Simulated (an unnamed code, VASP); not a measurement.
**One calculation of ScZnC4N4, two programs**

INCAR

```
SYSTEM = ScZnC4N4
  PREC = Accurate
  ENCUT = 520
  EDIFF = 1E-6
  ISMEAR = 0
  SIGMA = 0.1
  LREAL = .False.
  LASPH = .True.
  NELM = 150
  ALGO = Normal
  ISIF = 2
  LWAVE = .False.
  LCHARG = .False.
  ISPIN = 2
  MAGMOM = 0 0 1 1 1 1 1 1 1 1
  LORBIT = 11
  LMAXMIX = 4
  GGA = PE
  NBANDS = 44
```

File KPOINTS:

```
Automatic mesh
0
Gamma
  4 4 4
  0 0 0
```

Contents of POSCAR:

```
ScZnC4N4
1.0
    6.0038654500      0.0000000000      0.0000000000
    0.0000000000      6.0038654500      0.0000000000
    0.0000000000      0.0000000000      6.0038654500
Sc Zn C N
1 1 4 4
Direct
    0.0000000000      0.0000000000      0.0000000000
    0.5000000000      0.5000000000      0.5000000000
    0.1944417700      0.1944417700      0.1944417700
    0.1944417700      0.8055582300      0.8055582300
    0.8055582300      0.1944417700      0.8055582300
    0.8055582300      0.8055582300      0.1944417700
    0.3069525900      0.3069525900      0.3069525900
    0.3069525900      0.6930474100      0.6930474100
    0.6930474100      0.3069525900      0.6930474100
    0.6930474100      0.6930474100      0.3069525900
```

Input for the unnamed code:

```yaml
crystal:
  lattice:
    - [6.00386545, 0.0, 0.0]
    - [0.0, 6.00386545, 0.0]
    - [0.0, 0.0, 6.00386545]
  atoms:
    - { symbol: Sc, position: [0.0, 0.0, 0.0] }
    - { symbol: Zn, position: [0.5, 0.5, 0.5] }
    - { symbol: C, position: [0.19444177, 0.19444177, 0.19444177], spin: 1.0 }
    - { symbol: C, position: [0.19444177, 0.80555823, 0.80555823], spin: 1.0 }
    - { symbol: C, position: [0.80555823, 0.19444177, 0.80555823], spin: 1.0 }
    - { symbol: C, position: [0.80555823, 0.80555823, 0.19444177], spin: 1.0 }
    - { symbol: "N", position: [0.30695259, 0.30695259, 0.30695259], spin: 1.0 }
    - { symbol: "N", position: [0.30695259, 0.69304741, 0.69304741], spin: 1.0 }
    - { symbol: "N", position: [0.69304741, 0.30695259, 0.69304741], spin: 1.0 }
    - { symbol: "N", position: [0.69304741, 0.69304741, 0.30695259], spin: 1.0 }
basis:
  ecutwfc: 420
kpoints:
  mp_grid: { grid: [4, 4, 4] }
hamiltonian:
  xc: pbe
scf:
  occupations: { method: gaussian, width: 0.1 }
  lower_state_search: "off"
output:
  forces: true
  stress: true
  eigenvalues: true
  populations: true
magnetization:
  spin_polarized: true
```

Alike in both runs: task single point; functional PBE; k mesh 4 × 4 × 4; occupations gaussian, width 0.1 eV; collinear spin.

|  | VASP | unnamed code |
| --- | --- | --- |
| version | VASP 6.6.1 | unnamed code |
| potentials or method | VASP PAW PBE potentials, release 64 (Sc_sv, Zn, C, N) | scalar-relativistic, plane waves, PAW |
| plane-wave cutoff (eV) | 520 | 420 |
| valence electrons in the cell | 59 | 59 |

|  | VASP | unnamed code | unnamed code less VASP |
| --- | --- | --- | --- |
| gap on the k mesh at the Fermi level (eV) | none | none | - |
| pressure (GPa) | 6.8 | 6.3 | -0.47 |
| rms of the force components (eV/Å) | 1.042 | 1.115 | +0.0727 |
| net moment per atom (μB) | 0.10 | 0.10 | 0.000 |
| size of the moment on the site where the two differ most (μB) | 0.41 | 0.24 | -0.172 |

Site moments also hang on the region over which each program counts them. Atom by atom the forces differ by 0.178 eV/Å (rms over components). A gap of «none» marks a metal or a gap that the smearing closes.

Noted on VASP's run: the standard files for N, O and F lose accuracy on very short bonds.

Cost of the runs:

|  | unnamed code | VASP |
| --- | --- | --- |
| wall time | 22 s | not given |
| run on | 1 thread | 1 core |
| processor | Intel Xeon Platinum 8375C (Ice Lake) | virtual AMD Turin |
| launch command | `dft run input.yaml --threads 1 --pin off --max-ram 2560MiB --backend cpu --events-out ev --progress --plain --runs-dir out` | `mpirun -np 1 vasp_std > vasp.out` |

Each run was timed once on a shared host, so it is rough. A time includes anything else that the run computed. The unnamed code was a development build.
